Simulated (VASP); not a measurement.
Hf6InO16 (a cell with a defect), 23 atoms in the cell. The cell holds a defect, 23 atoms: a = 7.192 Å, b = 7.352 Å, c = 7.330 Å, α = 58.66°, β = 60.82°, γ = 60.52°. 

* Program: VASP 6.6.1
* Task: single point
* Functional: PBE
* Potentials or basis: VASP PAW PBE potentials, release 64 (Hf_pv, In_d, O)
* Cutoff: 520 eV
* k mesh: 1 × 1 × 1
* Occupations: fermi-dirac, width 0.01 eV
* Spin: collinear spin
* Starting moments: [0.0, 0.0, 0.0, 0.0, -0.01, 0.0, 0.0, 0.0, 0.06, 0.32, 0.01, 0.0, 0.0, 0.0, 0.02, 0.01, 0.09, 0.01, 0.02, 0.02, 0.04, 0.09, 0.36] μB
* Fixed moment: 1 μB
* Dipole correction: no
* Charge: -4
* Further INCAR settings: ALGO = Normal; EDIFF = 1e-06; NBANDS = 106; NELECT = 173.0

Potentials or basis: VASP PAW PBE potentials, release 64 (Hf_pv, In_d, O).

The run is started by

```sh
$ cat potpaw_PBE.64/Hf_pv/POTCAR potpaw_PBE.64/In_d/POTCAR potpaw_PBE.64/O/POTCAR > POTCAR
$ mpirun -np 1 vasp_gam > vasp.out
```

Hardware: 1 thread of Intel Xeon 8259CL, with other jobs on the host.

Question: Estimate the wall time of this run.

Answer: Run time: 4.6 min on 1 thread of Intel Xeon 8259CL (shared host), peak memory 0.53 GiB. Counts: scf iterations 19, k points 1.
